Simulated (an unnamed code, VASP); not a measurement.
# Cd: VASP beside the unnamed code

```xyz
1
Lattice="2.8282 0.0000 0.0000 0.0000 2.8282 0.0000 0.0000 0.0000 2.8282" Properties=species:S:1:pos:R:3 pbc="T T T"
Cd    0.0000    0.0000    0.0000
```

Alike in both runs: task relaxation of cell and atoms; functional r2SCAN; k mesh 6 × 6 × 6; occupations gaussian, width 0.1 eV; no spin polarisation.

|  | VASP | unnamed code |
| --- | --- | --- |
| version | VASP 6.6.1 | unnamed code |
| potentials or method | VASP PAW PBE potentials, release 64 (Cd) | scalar-relativistic, plane waves, PAW |
| plane-wave cutoff (eV) | 600 | 500 |
| valence electrons in the cell | 12 | 20 |

```tsv
	VASP	unnamed code	unnamed code less VASP
gap on the k mesh at the Fermi level, each at its own relaxed structure (eV)	none	none	-
relaxed volume (Å³/atom)	26.15	26.05	-0.094
relaxed length of the cell vector where the two differ most in proportion (Å)	2.968	2.965	-0.0035
```

VASP's potentials were made for PBE, not for r2SCAN. A gap of «none» marks a metal or a gap that the smearing closes. VASP's potentials hold 12 valence electrons a cell and the unnamed code's 20, so a difference there can come from the potentials and not from the codes.

The k mesh is coarse, so the values compare programs but aren't converged. Noted on VASP's run: the volume moved by over 15 %.
